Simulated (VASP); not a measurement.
# WS2 in VASP: single point with LDA

Aim: the single point of WS2 with LDA.

Everything below comes from runs of VASP 6.6.1. Logs are shortened: lines on timing, memory, paths and dates and some standing lists are left out, and cuts for length are marked.

### Step 1. The cell of the first run

The typed cell holds 54 atoms: a = 9.381 Å, b = 9.381 Å, c = 12.165 Å, α = 90.00°, β = 90.00°, γ = 120.00°.

### Step 2. Single point, LDA

INCAR reads:

```
SYSTEM = WS2
  PREC = Accurate
  ENCUT = 500
  EDIFF = 1E-6
  ISMEAR = -1
  SIGMA = 0.01
  LREAL = Auto
  LASPH = .True.
  NELM = 120
  ALGO = Normal
  ISIF = 2
  LWAVE = .False.
  LCHARG = .False.
  GGA = CA
  NBANDS = 267
  GGA_COMPAT = .False.
```

KPOINTS reads:

```
Automatic mesh
0
Gamma
  1 1 1
  0.25 0.25 0.25
```

POSCAR reads:

```
WS2
1.0
    9.3812494600     -0.0000000900      0.0000000000
   -4.6906246600      8.1244004000      0.0000000000
    0.0000000000      0.0000000000     12.1647637100
W S
18 36
Direct
    0.1113879657      0.2219453676      0.2500000000
    0.2219453676      0.1113879657      0.7500000000
    0.1113879657      0.5552787010      0.2500000000
    0.2219453676      0.4447212990      0.7500000000
    0.1113879657      0.8886120343      0.2500000000
    0.2219453676      0.7780546324      0.7500000000
    0.4447212990      0.2219453676      0.2500000000
    0.5552787010      0.1113879657      0.7500000000
    0.4447212990      0.5552787010      0.2500000000
    0.5552787010      0.4447212990      0.7500000000
    0.4447212990      0.8886120343      0.2500000000
    0.5552787010      0.7780546324      0.7500000000
    0.7780546324      0.2219453676      0.2500000000
    0.8886120343      0.1113879657      0.7500000000
    0.7780546324      0.5552787010      0.2500000000
    0.8886120343      0.4447212990      0.7500000000
    0.7780546324      0.8886120343      0.2500000000
    0.8886120343      0.7780546324      0.7500000000
    0.1113139954      0.2220816625      0.6193501716
    0.2220816625      0.1113139954      0.1193501716
    0.1112516709      0.2220193379      0.8806498284
    0.2220193379      0.1112516709      0.3806498284
    0.1113139954      0.5554149958      0.6193501716
    0.2220816625      0.4446473288      0.1193501716
    0.1112516709      0.5553526712      0.8806498284
    0.2220193379      0.4445850042      0.3806498284
    0.1113139954      0.8887483291      0.6193501716
    0.2220816625      0.7779806621      0.1193501716
    0.1112516709      0.8886860046      0.8806498284
    0.2220193379      0.7779183375      0.3806498284
    0.4446473288      0.2220816625      0.6193501716
    0.5554149958      0.1113139954      0.1193501716
    0.4445850042      0.2220193379      0.8806498284
    0.5553526712      0.1112516709      0.3806498284
    0.4446473288      0.5554149958      0.6193501716
    0.5554149958      0.4446473288      0.1193501716
    0.4445850042      0.5553526712      0.8806498284
    0.5553526712      0.4445850042      0.3806498284
    0.4446473288      0.8887483291      0.6193501716
    0.5554149958      0.7779806621      0.1193501716
    0.4445850042      0.8886860046      0.8806498284
    0.5553526712      0.7779183375      0.3806498284
    0.7779806621      0.2220816625      0.6193501716
    0.8887483291      0.1113139954      0.1193501716
    0.7779183375      0.2220193379      0.8806498284
    0.8886860046      0.1112516709      0.3806498284
    0.7779806621      0.5554149958      0.6193501716
    0.8887483291      0.4446473288      0.1193501716
    0.7779183375      0.5553526712      0.8806498284
    0.8886860046      0.4445850042      0.3806498284
    0.7779806621      0.8887483291      0.6193501716
    0.8887483291      0.7779806621      0.1193501716
    0.7779183375      0.8886860046      0.8806498284
    0.8886860046      0.7779183375      0.3806498284
```

Potentials or basis: VASP PAW LDA potentials, release 64 (W_sv, S).

The run is started by

```bash
$ cat potpaw_LDA.64/W_sv/POTCAR potpaw_LDA.64/S/POTCAR > POTCAR
$ mpirun -np 1 vasp_std > vasp.out
```

OUTCAR:

```text
SYSTEM = WS2
   PREC = Accurate
   ENCUT = 500
   EDIFF = 1E-6
   ISMEAR = -1
   LREAL = Auto
   LASPH = .True.
   NELM = 120
   ISIF = 2
   GGA = CA

 ion  position               nearest neighbor table
   1  0.111  0.222  0.250-  22 2.40  20 2.40  44 2.41  26 2.41  46 2.41  24 2.41  17 3.13  13 3.13
                             7 3.13   9 3.13   5 3.13   3 3.13
   2  0.222  0.111  0.750-  21 2.40  19 2.40  33 2.41  27 2.41  31 2.41  29 2.41  18 3.13  14 3.13
                            10 3.13   8 3.13   6 3.13   4 3.13
   3  0.111  0.555  0.250-  24 2.40  26 2.40  48 2.41  30 2.41  50 2.41  28 2.41  11 3.13  15 3.13
                             9 3.13  13 3.13   5 3.13   1 3.13
   4  0.222  0.445  0.750-  25 2.40  23 2.40  37 2.41  19 2.41  35 2.41  21 2.41  14 3.13  16 3.13
                            12 3.13  10 3.13   2 3.13   6 3.13
   5  0.111  0.889  0.250-  28 2.40  30 2.40  52 2.41  22 2.41  54 2.41  20 2.41   7 3.13  15 3.13
                            17 3.13  11 3.13   1 3.13   3 3.13
   6  0.222  0.778  0.750-  29 2.40  27 2.40  41 2.41  23 2.41  39 2.41  25 2.41  18 3.13  16 3.13
                             8 3.13  12 3.13   2 3.13   4 3.13
   7  0.445  0.222  0.250-  34 2.40  32 2.40  20 2.41  38 2.41  22 2.41  36 2.41   5 3.13   1 3.13
                            15 3.13  13 3.13  11 3.13   9 3.13
   8  0.555  0.111  0.750-  33 2.40  31 2.40  45 2.41  39 2.41  43 2.41  41 2.41  16 3.13  14 3.13
                             6 3.13   2 3.13  12 3.13  10 3.13
   9  0.445  0.555  0.250-  36 2.40  38 2.40  24 2.41  42 2.41  26 2.41  40 2.41   3 3.13   1 3.13
[... 62 lines left out ...]
 A1 = (   9.3812494600,  -0.0000000900,   0.0000000000)
 A2 = (  -4.6906246600,   8.1244004000,   0.0000000000)
 A3 = (   0.0000000000,   0.0000000000,  12.1647637100)

Analysis of symmetry for initial positions (statically):
=====================================================================
 Subroutine PRICEL returns following result:

  LATTYP: Found a hexagonal cell.
 ALAT       =     3.1270831530
 C/A-ratio  =     3.8901311909

  Lattice vectors:

 A1 = (   3.1270831530,  -0.0000000300,   0.0000000000)
 A2 = (  -1.5635415532,   2.7081334664,   0.0000000000)
 A3 = (   0.0000000000,   0.0000000000,  12.1647637100)

   9 primitive cells build up your supercell.

 Routine SETGRP: Setting up the symmetry group for a
 hexagonal supercell.

 Subroutine GETGRP returns: Found  4 space group operations
 (whereof  2 operations were pure point group operations)
 out of a pool of 24 trial point group operations.

The static configuration has the point symmetry S_2 .
 The point group associated with its full space group is C_2h.

Analysis of symmetry for dynamics (positions and initial velocities):
=====================================================================
 Subroutine PRICEL returns following result:

  LATTYP: Found a hexagonal cell.
 ALAT       =     3.1270831530
 C/A-ratio  =     3.8901311909

  Lattice vectors:

 A1 = (   3.1270831530,  -0.0000000300,   0.0000000000)
 A2 = (  -1.5635415532,   2.7081334664,   0.0000000000)
 A3 = (   0.0000000000,   0.0000000000,  12.1647637100)

   9 primitive cells build up your supercell.

 Routine SETGRP: Setting up the symmetry group for a
 hexagonal supercell.

 Subroutine GETGRP returns: Found  4 space group operations
 (whereof  2 operations were pure point group operations)
 out of a pool of 24 trial point group operations.

The dynamic configuration has the point symmetry S_2 .
 The point group associated with its full space group is C_2h.

 Subroutine INISYM returns: Found  4 space group operations
 (whereof  2 operations are pure point group operations),
 and found     9 'primitive' translations

----------------------------------------------------------------------------------------

                                     Primitive cell

  volume of cell :     103.0180

  direct lattice vectors                    reciprocal lattice vectors
     3.127083153 -0.000000030  0.000000000     0.319786829  0.184629008  0.000000000
    -1.563541553  2.708133466  0.000000000     0.000000004  0.369258021  0.000000000
     0.000000000  0.000000000 12.164763710     0.000000000  0.000000000  0.082204638

  length of vectors
     3.127083153  3.127083155 12.164763710     0.369258022  0.369258021  0.082204638

  position of ions in fractional coordinates (direct lattice)
     0.334163897  0.665836103  0.250000000
     0.665836103  0.334163897  0.750000000
     0.333941986  0.666244988  0.619350172
     0.666244988  0.333941986  0.119350172
     0.333755013  0.666058014  0.880649828
     0.666058014  0.333755013  0.380649828

  ion indices of the primitive-cell ions
   primitive index   ion index
                 1           1
                 2           2
                 3          19
                 4          20
                 5          21
                 6          22

----------------------------------------------------------------------------------------

 KPOINTS: Automatic mesh

Automatic generation of k-mesh.
 Grid dimensions read from file:
 generate k-points for:    1    1    1

 Generating k-lattice:

  Cartesian coordinates                     Fractional coordinates (reciprocal lattice)
     0.106595610  0.061543003  0.000000000     1.000000000 -0.000000000  0.000000000
     0.000000001  0.123086007  0.000000000     0.000000000  1.000000000  0.000000000
     0.000000000  0.000000000  0.082204638     0.000000000  0.000000000  1.000000000

  Length of vectors
     0.123086007  0.123086007  0.082204638

  Shift w.r.t. Gamma in fractional coordinates (k-lattice)
     0.250000000  0.250000000  0.250000000

 Subroutine IBZKPT returns following result:
 ===========================================

 Found      4 irreducible k-points:

 Following reciprocal coordinates:
            Coordinates               Weight
  0.250000  0.250000  0.250000      2.000000
 -0.250000  0.500000  0.250000      4.000000
  0.500000  0.250000  0.250000      4.000000
 -0.250000 -0.250000  0.250000      2.000000
   k-points           NKPTS =      4   k-points in BZ     NKDIM =      4   number of bands    NBANDS=    267
   number of dos      NEDOS =    301   number of ions     NIONS =     54
   total plane-waves  NPLWV = 441000
   dimension x,y,z NGX =    70 NGY =   70 NGZ =   90
   dimension x,y,z NGXF=   140 NGYF=  140 NGZF=  180
   ions per type =              18  36
   NGX,Y,Z   is equivalent  to a cutoff of  12.40, 12.40, 12.30 a.u.
   NGXF,Y,Z  is equivalent  to a cutoff of  24.81, 24.81, 24.60 a.u.
 SYSTEM =  WS2
   PREC   = accura    normal or accurate (medium, high low for compatibility)
   ISTART =      0    job   : 0-new  1-cont  2-samecut
   ICHARG =      2    charge: 1-file 2-atom 10-const
   ISPIN  =      1    spin polarized calculation?
   LNONCOLLINEAR =      F non collinear calculations
   LSORBIT =      F    spin-orbit coupling
   LASPH  =      T    aspherical Exc in radial PAW
   ENCUT  =  500.0 eV  36.75 Ry    6.06 a.u.  17.10 17.10 22.18*2*pi/ulx,y,z
   NELM   =    120;   NELMIN=  2; NELMDL= -5     # of ELM steps
   EDIFF  = 0.1E-05   stopping-criterion for ELM
   LREAL  =      T    real-space projection
   EDIFFG = 0.1E-04   stopping-criterion for IOM
   NSW    =      0    number of steps for IOM
   IBRION =     -1    ionic relax: 0-MD 1-quasi-New 2-CG
   NFREE  =      0    steps in history (QN), initial steepest desc. (CG)
   ISIF   =      2    stress and relaxation
   ISYM   =      2    0-nonsym 1-usesym 2-fastsym
   POTIM  = 0.5000    time-step for ionic-motion
   TEBEG  =    0.0;   TEEND  =   0.0 temperature during run
   PSTRESS=    0.0 pullay stress
   NELECT =     468.0000    total number of electrons
   NUPDOWN=      -1.0000    fix difference up-down
   EMIN   =  10.00;   EMAX   =-10.00  energy-range for DOS
   EFERMI =   0.00;   METHOD = LEGACY
   ISMEAR =    -1;   SIGMA  =   0.01  broadening in eV -4-tet -1-fermi 0-gaus
   EFERMI_NEDOS =   21; number of points for ismear=-14 and -15
   IALGO  =     38    algorithm
   IMIX   =      4    mixing-type and parameters
     AMIX     =   0.40;   BMIX     =  1.00
     AMIX_MAG =   1.60;   BMIX_MAG =  1.00
  volume/ion in A,a.u.               =      17.17       115.87
  Fermi-wavevector in a.u.,A,eV,Ry     =   1.303482  2.463223 23.117171  1.699064
  Thomas-Fermi vector in A             =   2.434481
   LORBIT       =      0    0 simple, 1 ext, 2 COOP (PROOUT), +10 PAW based schemes
   GGA     = CA    functional components
   LHFCALC =     F    Hartree Fock is set to
   AEXX    =    0.0000 exact exchange contribution
   IVDW    =     0    specifies the selected vdW correction
   LEPSILON=     F    determine dielectric tensor
   LRPA    =     F    only Hartree local field effects (RPA)
 non-spin polarized calculation
  energy-cutoff  :      500.00
  volume of cell :      927.16
 maximum number of plane-waves:     23518
 NGX is ok and might be reduce to    70

 number of electron     468.0000036 magnetization

 Free energy of the ion-electron system (eV)
  ---------------------------------------------------
  ext. energy  EPLUGINS =         0.00000000
  ---------------------------------------------------
  free energy    TOTEN  =      -472.83650687 eV

  energy without entropy =     -472.83650687  energy(sigma->0) =     -472.83650687

 E-fermi :   7.4414     XC(G=0): -11.4462

 val. band max:        7.0210849066   @ k =  -0.2500  -0.2500   0.2500
 cond. band min:       8.8363463948   @ k =  -0.2500   0.5000   0.2500
 fundamental gap:      1.8152614882
 Fermi energy:         7.4414006230

 k-point     1 :       0.2500    0.2500    0.2500
  band No.  band energies     occupation
      1     -66.4362      2.00000
      2     -66.4362      2.00000
      3     -66.4314      2.00000
      4     -66.4314      2.00000
      5     -66.4314      2.00000
      6     -66.4314      2.00000
[... 985 lines left out ...]
    245       9.6462      0.00000
    246       9.6462      0.00000
 [bands above 246 left out]

------------------------ aborting loop because EDIFF is reached ----------------------------------------

  FORCE on cell =-STRESS in cart. coord.  units (eV):
  Direction    XX          YY          ZZ          XY          YZ          ZX
  --------------------------------------------------------------------------------------
  -------------------------------------------------------------------------------------
  Total      -11.1259599    -11.9963290    -24.4723587     -0.7537617      0.1328835      0.0767203
  in kB      -19.2261531    -20.7301895    -42.2893230     -1.3025338      0.2296286      0.1325760
  external PRESSURE =     -27.4152219 kB  Pullay stress =       0.0000000 kB

 VOLUME and BASIS-vectors are now :
 -----------------------------------------------------------------------------
  energy-cutoff  :      500.00
  volume of cell :      927.16
      direct lattice vectors                 reciprocal lattice vectors
     9.381249460 -0.000000090  0.000000000     0.106595610  0.061543003  0.000000000
    -4.690624660  8.124400400  0.000000000     0.000000001  0.123086007  0.000000000
     0.000000000  0.000000000 12.164763710     0.000000000  0.000000000  0.082204638

 POSITION                                       TOTAL-FORCE (eV/Angst)
 -----------------------------------------------------------------------------------
      0.00390      1.80317      3.04119        -0.127639      0.073692      0.000000
      1.55965      0.90496      9.12357         0.127639     -0.073692      0.000000
     -1.55965      4.51131      3.04119        -0.127639      0.073692      0.000000
     -0.00390      3.61309      9.12357         0.127639     -0.073692      0.000000
     -3.12319      7.21944      3.04119        -0.127639      0.073692      0.000000
     -1.56744      6.32123      9.12357         0.127639     -0.073692      0.000000
[... 46 lines left out ...]
      3.12935      7.22004     10.71290        -0.061886      0.039181     -0.393664
      4.68806      6.32012      4.63052         0.064875     -0.034005     -0.393664
 -----------------------------------------------------------------------------------
    total drift:                                0.000000     -0.000000      0.000000

  FREE ENERGIE OF THE ION-ELECTRON SYSTEM (eV)
  ---------------------------------------------------
  free  energy   TOTEN  =      -472.8365068688 eV

  energy  without entropy=     -472.8365068688  energy(sigma->0) =     -472.83650687
```

Run time: 57 min. Hardware: 1 thread of Intel Xeon Platinum 8175M at 2.50GHz (Skylake/Cascade Lake), shared host; peak memory 0.94 GiB.

What came out:

```
Free energy            : -472.8365 eV
Pressure               : -2.7 GPa
Largest force          : 0.400 eV/Å
Band gap on the k mesh : 1.82 eV
```

Forces in eV/Å, atoms in the order of the input:
```
W   -0.128  0.074  0.000
W    0.128 -0.074  0.000
W   -0.128  0.074  0.000
W    0.128 -0.074  0.000
W   -0.128  0.074  0.000
W    0.128 -0.074  0.000
W   -0.128  0.074  0.000
W    0.128 -0.074  0.000
W   -0.128  0.074  0.000
W    0.128 -0.074  0.000
W   -0.128  0.074  0.000
W    0.128 -0.074  0.000
W   -0.128  0.074  0.000
W    0.128 -0.074  0.000
W   -0.128  0.074  0.000
W    0.128 -0.074  0.000
W   -0.128  0.074  0.000
W    0.128 -0.074  0.000
S   -0.065  0.034  0.394
S    0.062 -0.039  0.394
S   -0.062  0.039 -0.394
S    0.065 -0.034 -0.394
S   -0.065  0.034  0.394
S    0.062 -0.039  0.394
S   -0.062  0.039 -0.394
S    0.065 -0.034 -0.394
S   -0.065  0.034  0.394
S    0.062 -0.039  0.394
S   -0.062  0.039 -0.394
S    0.065 -0.034 -0.394
S   -0.065  0.034  0.394
S    0.062 -0.039  0.394
S   -0.062  0.039 -0.394
S    0.065 -0.034 -0.394
S   -0.065  0.034  0.394
S    0.062 -0.039  0.394
S   -0.062  0.039 -0.394
S    0.065 -0.034 -0.394
S   -0.065  0.034  0.394
S    0.062 -0.039  0.394
S   -0.062  0.039 -0.394
S    0.065 -0.034 -0.394
S   -0.065  0.034  0.394
S    0.062 -0.039  0.394
S   -0.062  0.039 -0.394
S    0.065 -0.034 -0.394
S   -0.065  0.034  0.394
S    0.062 -0.039  0.394
S   -0.062  0.039 -0.394
S    0.065 -0.034 -0.394
S   -0.065  0.034  0.394
S    0.062 -0.039  0.394
S   -0.062  0.039 -0.394
S    0.065 -0.034 -0.394
```

Stress tensor (GPa, compression positive):
```
-1.92 -0.13  0.01
-0.13 -2.07  0.02
 0.01  0.02 -4.23
```

Levels at points of the mesh, in eV from the valence-band top:
```tsv
k point	band 230	band 231	band 232	band 233	band 234	band 235	band 236	band 237	band 238	band 239
(0.25, 0.25, 0.25)	-0.50	-0.50	-0.28	-0.26	0.00	1.82	1.82	1.95	1.95	2.16
```

Caveat: spin-orbit coupling is left out, which moves the levels of the heavy elements; a shifted mesh leaves out Γ, where band edges can lie.
